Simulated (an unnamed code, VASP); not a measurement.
One calculation of AlBP2, two programs

```
CELL_PARAMETERS angstrom
3.49211 0.00000 0.00000
0.00000 3.49211 0.00000
0.00000 0.00000 5.21358
ATOMIC_POSITIONS crystal
B 0.00000 0.00000 0.00000
P 0.00000 0.50000 0.20914
P 0.50000 0.00000 0.79086
Al 0.50000 0.50000 0.50000
```

Alike in both runs: task single point; functional r2SCAN; k mesh 8 × 8 × 6; no spin polarisation.

```csv
,VASP,unnamed code
version,VASP 6.6.1,unnamed code
potentials or method,"VASP PAW PBE potentials, release 64 (B, P, Al)","plane waves, PAW"
plane-wave cutoff (eV),520,500
occupations,"gaussian, width 0.01 eV",fixed
valence electrons in the cell,16,16
```

```tsv
	VASP	unnamed code	unnamed code less VASP
gap on the k mesh at the Fermi level (eV)	1.03	1.02	-0.011
pressure (GPa)	-0.4	0.0	+0.39
rms of the force components (eV/Å)	0.009	0.000	-0.0091
```

VASP's potentials were made for PBE, not for r2SCAN.

How long it took:

- unnamed code: 9 s of wall time on 2 threads of an Arm Neoverse V1, started by `dft run input.yaml --threads 2 --pin off --max-ram 2764MiB --backend cpu --events-out ev --progress --plain --runs-dir out`.

Each time is that of a single run on a host shared with other jobs, which can slow it. A time includes anything else that the run computed. The unnamed code was a development build. These times show the scale of the cost.
